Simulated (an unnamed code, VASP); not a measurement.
## TiH4 in VASP and in the unnamed code

```
CELL_PARAMETERS angstrom
0.00000 3.79700 3.79700
3.79700 0.00000 3.79700
3.79700 3.79700 0.00000
ATOMIC_POSITIONS crystal
Ti 0.25000 0.25000 0.25000
Ti 0.75000 0.75000 0.75000
H 0.56725 0.56725 0.56725
H 0.56725 0.56725 0.29825
H 0.56725 0.29825 0.56725
H 0.29825 0.56725 0.56725
H 0.43275 0.43275 0.70175
H 0.43275 0.43275 0.43275
H 0.43275 0.70175 0.43275
H 0.70175 0.43275 0.43275
```

Alike in both runs: task relaxation of cell and atoms; functional PBE; k mesh 4 × 4 × 4; occupations gaussian, width 0.1 eV; no spin polarisation.

|  | VASP | unnamed code |
| --- | --- | --- |
| version | VASP 6.6.1 | unnamed code |
| potentials or method | VASP PAW PBE potentials, release 64 (Ti_sv, H) | scalar-relativistic, plane waves, PAW |
| plane-wave cutoff (eV) | 600 | 420 |
| valence electrons in the cell | 32 | 32 |

The unnamed code gave:

* relaxed volume (Å³/atom): 8.63
* relaxed length of the cell vector where the two differ most in proportion (Å): 4.960

Q: Which values does VASP return?

A: Relaxed volume (Å³/atom): 17.92; relaxed length of the cell vector where the two differ most in proportion (Å): 6.328.

One of these differences is far larger than is usual between the two programs; its cause wasn't traced.

Noted on VASP's run: the volume moved by over 15 %.

Cost of the runs:

|  | VASP | unnamed code |
| --- | --- | --- |
| wall time | not given | 8.7 s |
| run on | 1 core | 1 thread |
| processor | Intel Xeon 8259CL | Intel Xeon Platinum 8375C (Ice Lake) |
| launch command | `mpirun -np 1 vasp_std > vasp.out` | `dft run input.yaml --threads 1 --pin off --max-ram 2048MiB --backend cpu --events-out ev --progress --plain --runs-dir out` |

Each time is that of a single run on a host shared with other jobs, which can slow it. The unnamed code's time covers its whole relaxation, of 6 steps. The unnamed code was a development build. These times show the scale of the cost.
